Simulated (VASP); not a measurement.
# Ho3N (P4/mmm) in VASP: single point with PBE

Aim: the single point of Ho3N with PBE.

Everything below comes from runs of VASP 6.6.1. Logs are shortened: lines on timing, memory, paths and dates and some standing lists are left out, and cuts for length are marked.

## Step 1: The cell of the first run

The structure is tetragonal, space group P4/mmm (No. 123). The conventional cell has a = 3.760 Å, b = 3.760 Å, c = 8.991 Å, α = 90.00°, β = 90.00°, γ = 90.00°. Within 4.8 Å of Ho (site symmetry 4/mmm) lie 12 Ho at 3.67 to 3.76 Å. Ho (site symmetry 4mm) has 1 N at 1.97 Å within 2.6 Å. Within 2.6 Å of N (site symmetry 4/mmm) lie 2 Ho at 1.97 Å.

The cell was built from a structure type or drawn by symmetry, and may not be a known phase.

## Step 2: Single point, PBE

INCAR reads:

```
SYSTEM = Ho3N
PREC = Accurate ; ENCUT = 600
EDIFF = 1E-6 ; ISMEAR = 0
SIGMA = 0.2 ; LREAL = .FALSE.
LASPH = .TRUE. ; NELM = 200
ALGO = Normal ; ISIF = 2
LWAVE = .FALSE. ; LCHARG = .FALSE.
GGA = PE ; NBANDS = 24
GGA_COMPAT = .FALSE. ; LMAXMIX = 6
```

KPOINTS reads:

```
regular mesh
0
G
  5 5 3
  0 0 0
```

POSCAR reads:

```
Ho3N
1.0
    3.7601815631      0.0000000000      0.0000000000
    0.0000000000      3.7601815631      0.0000000000
    0.0000000000      0.0000000000      8.9913988384
Ho N
3 1
Direct
    0.5000000000      0.5000000000      0.5000000000
    0.0000000000      0.0000000000      0.7814298734
    0.0000000000      0.0000000000      0.2185701266
    0.0000000000      0.0000000000      0.0000000000
```

Potentials or basis: VASP PAW PBE potentials, release 64 (Ho_3, N), 4f in core.

On the command line:

```console
> cat potpaw_PBE.64/Ho_3/POTCAR potpaw_PBE.64/N/POTCAR > POTCAR
> mpirun -np 1 vasp_std > vasp.out
```

OUTCAR:

```text
SYSTEM = Ho3N
   PREC = Accurate
   ENCUT = 600
   EDIFF = 1E-6
   ISMEAR = 0
   LREAL = .FALSE.
   LASPH = .TRUE.
   NELM = 200
   ISIF = 2
   GGA = PE

 ion  position               nearest neighbor table
   1  0.500  0.500  0.500-   2 3.67   3 3.67   2 3.67   3 3.67   2 3.67   3 3.67   2 3.67   3 3.67

   2  0.000  0.000  0.781-   4 1.97   1 3.67   1 3.67   1 3.67   1 3.67
   3  0.000  0.000  0.219-   4 1.97   1 3.67   1 3.67   1 3.67   1 3.67
   4  0.000  0.000  0.000-   2 1.97   3 1.97

  LATTYP: Found a simple tetragonal cell.
 ALAT       =     3.7601815631
 C/A-ratio  =     2.3912140112

  Lattice vectors:

 A1 = (   3.7601815631,   0.0000000000,   0.0000000000)
 A2 = (   0.0000000000,   3.7601815631,   0.0000000000)
 A3 = (   0.0000000000,   0.0000000000,   8.9913988384)

Analysis of symmetry for initial positions (statically):
=====================================================================
 Subroutine PRICEL returns:
 Original cell was already a primitive cell.

 Routine SETGRP: Setting up the symmetry group for a
 simple tetragonal supercell.

 Subroutine GETGRP returns: Found 16 space group operations
 (whereof 16 operations were pure point group operations)
 out of a pool of 16 trial point group operations.

The static configuration has the point symmetry D_4h.

Analysis of symmetry for dynamics (positions and initial velocities):
=====================================================================
 Subroutine PRICEL returns:
 Original cell was already a primitive cell.

 Routine SETGRP: Setting up the symmetry group for a
 simple tetragonal supercell.

 Subroutine GETGRP returns: Found 16 space group operations
 (whereof 16 operations were pure point group operations)
 out of a pool of 16 trial point group operations.

The dynamic configuration has the point symmetry D_4h.

 Subroutine INISYM returns: Found 16 space group operations
 (whereof 16 operations are pure point group operations),
 and found     1 'primitive' translations

----------------------------------------------------------------------------------------

                                     Primitive cell

  volume of cell :     127.1291

  direct lattice vectors                    reciprocal lattice vectors
     3.760181563  0.000000000  0.000000000     0.265944605  0.000000000  0.000000000
     0.000000000  3.760181563  0.000000000     0.000000000  0.265944605  0.000000000
[... 76 lines left out ...]
   EDIFF  = 0.1E-05   stopping-criterion for ELM
   LREAL  =      F    real-space projection
   EDIFFG = 0.1E-04   stopping-criterion for IOM
   NSW    =      0    number of steps for IOM
   IBRION =     -1    ionic relax: 0-MD 1-quasi-New 2-CG
   NFREE  =      0    steps in history (QN), initial steepest desc. (CG)
   ISIF   =      2    stress and relaxation
   ISYM   =      2    0-nonsym 1-usesym 2-fastsym
   POTIM  = 0.5000    time-step for ionic-motion
   TEBEG  =    0.0;   TEEND  =   0.0 temperature during run
   PSTRESS=    0.0 pullay stress
   NELECT =      32.0000    total number of electrons
   NUPDOWN=      -1.0000    fix difference up-down
   EMIN   =  10.00;   EMAX   =-10.00  energy-range for DOS
   EFERMI =   0.00;   METHOD = LEGACY
   ISMEAR =     0;   SIGMA  =   0.20  broadening in eV -4-tet -1-fermi 0-gaus
   EFERMI_NEDOS =   21; number of points for ismear=-14 and -15
   IALGO  =     38    algorithm
   IMIX   =      4    mixing-type and parameters
     AMIX     =   0.40;   BMIX     =  1.00
     AMIX_MAG =   1.60;   BMIX_MAG =  1.00
  volume/ion in A,a.u.               =      31.78       214.48
  Fermi-wavevector in a.u.,A,eV,Ry     =   1.033657  1.953329 14.537106  1.068447
  Thomas-Fermi vector in A             =   2.167915
   LORBIT       =      0    0 simple, 1 ext, 2 COOP (PROOUT), +10 PAW based schemes
   GGA     = PE    functional components
   LHFCALC =     F    Hartree Fock is set to
   AEXX    =    0.0000 exact exchange contribution
   IVDW    =     0    specifies the selected vdW correction
   LEPSILON=     F    determine dielectric tensor
   LRPA    =     F    only Hartree local field effects (RPA)
 non-spin polarized calculation
 Gauss-broadening in eV      SIGMA  =   0.20
  energy-cutoff  :      600.00
  volume of cell :      127.13
 maximum number of plane-waves:      4307
 NGX is ok and might be reduce to    30
   NGX = 15   NGY = 15   NGZ = 35

 number of electron      32.0000004 magnetization

 Free energy of the ion-electron system (eV)
  ---------------------------------------------------
  ext. energy  EPLUGINS =         0.00000000
  ---------------------------------------------------
  free energy    TOTEN  =       -21.28821727 eV

  energy without entropy =      -21.19059850  energy(sigma->0) =      -21.23940788

 E-fermi :   1.4281     XC(G=0):  -8.7718

 val. band max:        1.4175305182   @ k =   0.4000   0.4000   0.3333
 cond. band min:       1.4405860722   @ k =   0.2000   0.2000   0.3333
 fundamental gap:      0.0230555540
 Fermi energy:         1.4281095995

 k-point     1 :       0.0000    0.0000    0.0000
  band No.  band energies     occupation
      1     -22.9389      2.00000
      2     -22.8154      2.00000
      3     -22.8154      2.00000
      4     -22.1238      2.00000
      5     -21.9747      2.00000
      6     -21.9747      2.00000
[... 313 lines left out ...]
     23       5.5546      0.00000
     24       6.2769      0.00000

------------------------ aborting loop because EDIFF is reached ----------------------------------------

  FORCE on cell =-STRESS in cart. coord.  units (eV):
  Direction    XX          YY          ZZ          XY          YZ          ZX
  --------------------------------------------------------------------------------------
  -------------------------------------------------------------------------------------
  Total        0.0761615      0.0761615      2.3640907      0.0000000      0.0000000      0.0000000
  in kB        0.9598456      0.9598456     29.7940695      0.0000000      0.0000000      0.0000000
  external PRESSURE =      10.5712535 kB  Pullay stress =       0.0000000 kB

 VOLUME and BASIS-vectors are now :
 -----------------------------------------------------------------------------
  energy-cutoff  :      600.00
  volume of cell :      127.13
      direct lattice vectors                 reciprocal lattice vectors
     3.760181563  0.000000000  0.000000000     0.265944605  0.000000000  0.000000000
     0.000000000  3.760181563  0.000000000     0.000000000  0.265944605  0.000000000
     0.000000000  0.000000000  8.991398838     0.000000000  0.000000000  0.111217400

 POSITION                                       TOTAL-FORCE (eV/Angst)
 -----------------------------------------------------------------------------------
      1.88009      1.88009      4.49570        -0.000000      0.000000      0.000000
      0.00000      0.00000      7.02615        -0.000000     -0.000000     -0.472896
      0.00000      0.00000      1.96525         0.000000     -0.000000      0.472896
      0.00000      0.00000      0.00000        -0.000000      0.000000      0.000000
 -----------------------------------------------------------------------------------
    total drift:                                0.000000     -0.000000      0.000000

  FREE ENERGIE OF THE ION-ELECTRON SYSTEM (eV)
  ---------------------------------------------------
  free  energy   TOTEN  =       -21.2882172661 eV

  energy  without entropy=      -21.1905984964  energy(sigma->0) =      -21.23940788
```

OSZICAR:

```text
N       E                     dE             d eps       ncg     rms          rms(c)
DAV:   1     0.268066222980E+03    0.26807E+03   -0.13504E+04   600   0.134E+03
DAV:   2     0.144691471246E+02   -0.25360E+03   -0.24208E+03   840   0.633E+02
DAV:   3    -0.239638040133E+02   -0.38433E+02   -0.34596E+02  1032   0.156E+02
DAV:   4    -0.273747612806E+02   -0.34110E+01   -0.33347E+01   968   0.338E+01
DAV:   5    -0.274753119160E+02   -0.10055E+00   -0.10021E+00   960   0.103E+01    0.463E+01
DAV:   6    -0.219456898196E+02    0.55296E+01   -0.45834E+01  1072   0.349E+01    0.223E+01
DAV:   7    -0.222582592201E+02   -0.31257E+00   -0.16475E+01  1056   0.241E+01    0.176E+01
DAV:   8    -0.212550142761E+02    0.10032E+01   -0.40349E+00  1056   0.140E+01    0.284E+00
DAV:   9    -0.212894696996E+02   -0.34455E-01   -0.37057E-01   888   0.359E+00    0.911E-01
DAV:  10    -0.212881328372E+02    0.13369E-02   -0.20285E-02   968   0.145E+00    0.428E-01
DAV:  11    -0.212882096561E+02   -0.76819E-04   -0.31846E-03   984   0.484E-01    0.194E-01
DAV:  12    -0.212882085901E+02    0.10661E-05   -0.18870E-04   960   0.138E-01    0.765E-02
DAV:  13    -0.212882181984E+02   -0.96084E-05   -0.89108E-05   984   0.620E-02    0.346E-02
DAV:  14    -0.212882172661E+02    0.93238E-06   -0.52874E-06   832   0.193E-02
   1 F= -.21288217E+02 E0= -.21239408E+02  d E =-.976188E-01
```

stdout:

```text
POSCAR found type information on POSCAR HoN
 POSCAR found :  2 types and       4 ions
 scaLAPACK will be used
 LDA part: xc-table for (Slater+PW92), standard interpolation
 POSCAR, INCAR and KPOINTS ok, starting setup
 FFT: planning ... GRIDC
 FFT: planning ... GRID_SOFT
 FFT: planning ... GRID
 WAVECAR not read
 entering main loop
```

It took 51 s on 1 thread of Intel Xeon Platinum 8259CL at 2.50GHz (Skylake/Cascade Lake), shared host; peak memory 0.25 GiB.

Results:

```yaml
Free_energy: -21.2882 eV
Pressure: 1.1 GPa
Largest_force: 0.473 eV/Å
Band_gap_on_the_k_mesh: zero (bands 16 and 17 overlap by 0.41 eV)
```

Forces in eV/Å, atoms in the order of the input:
```
Ho   0.000  0.000  0.000
Ho   0.000  0.000 -0.473
Ho   0.000  0.000  0.473
N    0.000  0.000  0.000
```

Caveat: spin-orbit coupling is left out, which moves the levels of the heavy elements; the 4f electrons are frozen in the core, so they carry no moment and show no levels; the run has no spin polarisation. Spin polarisation is off, so any magnetic state and its effect on volume and gap are missing.
